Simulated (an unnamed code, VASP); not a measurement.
One calculation of CdS, two programs

```xyz
2
Lattice="0.0000 2.8782 2.8782 2.8782 0.0000 2.8782 2.8782 2.8782 0.0000" Properties=species:S:1:pos:R:3 pbc="T T T"
Cd    0.0000    0.0000    0.0000
S     1.4391    1.4391    1.4391
```

Alike in both runs: functional LDA; k mesh 8 × 8 × 8; occupations gaussian, width 0.02 eV; no spin polarisation.

The unnamed code relaxed the structure, and its values are those at the end. VASP's run is a single point on that final structure, the one shown.

```csv
,VASP,unnamed code
version,VASP 6.6.1,unnamed code
potentials or method,"VASP PAW LDA potentials, release 64 (Cd, S), cutoff 500 eV","scalar-relativistic, plane waves, PAW"
valence electrons in the cell,18,26
```

|  | VASP | unnamed code | unnamed code less VASP |
| --- | --- | --- | --- |
| gap on the k mesh at the Fermi level (eV) | 0.98 | 0.95 | -0.030 |
| least direct gap on the mesh (eV) | 0.98 | 0.95 | -0.030 |
| pressure (GPa) | 0.6 | 0.0 | -0.54 |

LDA's correlation is that of Perdew and Zunger in VASP and of Perdew and Wang (1992) in the unnamed code. VASP's potentials hold 18 valence electrons a cell and the unnamed code's 26, so a difference there can come from the potentials and not from the codes.

Run times:

- unnamed code: 2.8 s of wall time on 4 threads of an Intel Xeon Platinum 8488C (Sapphire Rapids), started by `dft run input.yaml --threads 4 --pin off --max-ram 10240MiB --backend cpu --events-out ev --progress --plain --runs-dir out`.

Each run was timed once on a shared host, so it is rough. The unnamed code's time covers its whole relaxation, of 3 steps. The unnamed code was a development build.
